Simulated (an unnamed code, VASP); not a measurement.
**AlAs in VASP and in the unnamed code**

The input INCAR:

```
PREC     = Accurate       # precision mode
ENCUT    = 500            # plane-wave cutoff, eV
EDIFF    = 1E-6           # SCF threshold, eV
ISMEAR   = 0              # smearing method
SIGMA    = 0.012          # smearing width, eV
LREAL    = F              # projectors in reciprocal space
LASPH    = T              # aspherical terms in the spheres
NELM     = 120            # most SCF steps
ALGO     = Normal         # electronic algorithm
ISIF     = 2              # what is computed and relaxed
LWAVE    = F              # write WAVECAR
LCHARG   = T              # write CHGCAR
GGA      = PE             # functional
LELF     = T              # ELF
LVHAR    = T            
NBANDS   = 11             # bands
GGA_COMPAT= F
```

Contents of KPOINTS:

```
Automatic mesh
0
Gamma
  8 8 8
```

The input POSCAR:

```
AlAs
1.0
    0.0000000000      2.8304000000      2.8304000000
    2.8304000000      0.0000000000      2.8304000000
    2.8304000000      2.8304000000      0.0000000000
As Al
1 1
Direct
    0.7500000000      0.7500000000      0.7500000000
    0.0000000000      0.0000000000      0.0000000000
```

File input.yaml:

```yaml
crystal:
  lattice:
    - [0.0, 2.8304, 2.8304]
    - [2.8304, 0.0, 2.8304]
    - [2.8304, 2.8304, 0.0]
  atoms:
    - { symbol: As, position: [0.75, 0.75, 0.75] }
    - { symbol: Al, position: [0.0, 0.0, 0.0] }
kpoints:
  mp_grid: { grid: [8, 8, 8] }
scf:
  occupations: { method: gaussian, width: 0.012 }
hamiltonian:
  xc: pbe
  pseudopotentials: { kind: all_electron, lapw: { basis_error: 0.001 } }
output:
  forces: true
  stress: true
  eigenvalues: true
```

Alike in both runs: task single point; functional PBE; k mesh 8 × 8 × 8; occupations gaussian, width 0.012 eV; no spin polarisation.

```csv
,VASP,unnamed code
version,VASP 6.6.1,unnamed code
potentials or method,"VASP PAW PBE potentials, release 64 (As, Al), cutoff 500 eV","all-electron LAPW, scalar-relativistic"
```

The unnamed code gave:

```
gap on the k mesh at the Fermi level (eV) : 1.44
least direct gap on the mesh (eV)         : 2.05
pressure (GPa)                            : 2.6
```

Question: Which values does VASP return?

Answer: gap on the k mesh at the Fermi level (eV): 1.43; least direct gap on the mesh (eV): 2.06; pressure (GPa): 2.8.

The unnamed code ran all-electron here, and VASP with PAW potentials.

Cost of the runs:

- unnamed code: 20 s of wall time on 1 thread of an Intel Xeon at 2.5 GHz (Skylake/Cascade Lake), started by `dft run input.yaml --threads 1 --pin off --max-ram 3072MiB --backend cpu --events-out ev --progress --plain --runs-dir out`.

Each time is that of a single run on a host shared with other jobs, which can slow it. A time includes anything else that the run computed. The unnamed code was a development build. These times show the scale of the cost.
